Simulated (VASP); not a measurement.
Write the native input for VASP 6.6.1 that does the following.

```
Task                   : single point
Functional             : PBE
Potentials or basis    : VASP PAW PBE potentials, release 64 (Ag, O)
Cutoff                 : 600 eV
k mesh                 : 6 × 6 × 6
Occupations            : fermi-dirac, width 0.05 eV
Spin                   : no spin polarisation
Dipole correction      : no
Further INCAR settings : ALGO = Normal; EDIFF = 1e-06; NBANDS = 37
```

The structure of Ag2O lies in POSCAR:

```
Ag2O
1.0
    4.8105332962      0.0000000000      0.0000000000
    0.0000000000      4.8105332962      0.0000000000
    0.0000000000      0.0000000000      4.8105332962
Ag O
4 2
Direct
    0.7500000000      0.2500000000      0.7500000000
    0.7500000000      0.7500000000      0.2500000000
    0.2500000000      0.7500000000      0.7500000000
    0.2500000000      0.2500000000      0.2500000000
    0.5000000000      0.5000000000      0.5000000000
    0.0000000000      0.0000000000      0.0000000000
```

The input as run:

INCAR

```
  ALGO = Normal
  EDIFF = 1E-6
  ENCUT = 600
  GGA = PE
  GGA_COMPAT = False
  ISIF = 2
  ISMEAR = -1
  LASPH = True
  LCHARG = False
  LREAL = False
  LWAVE = False
  NBANDS = 37
  NELM = 120
  PREC = Accurate
  SIGMA = 0.05
```

KPOINTS

```
k-points
0
Gamma
  6 6 6
```

Potentials or basis: VASP PAW PBE potentials, release 64 (Ag, O).

Command:

```sh
$ cat potpaw_PBE.64/Ag/POTCAR potpaw_PBE.64/O/POTCAR > POTCAR
$ mpirun -np 1 vasp_std > vasp.out
```

Results of the run:

```
Pressure               : -0.1 GPa
Band gap on the k mesh : zero (filled and empty bands touch)
```

Run time: 2.5 min on 1 thread of Intel Xeon 8259CL (shared host), peak memory 0.28 GiB.
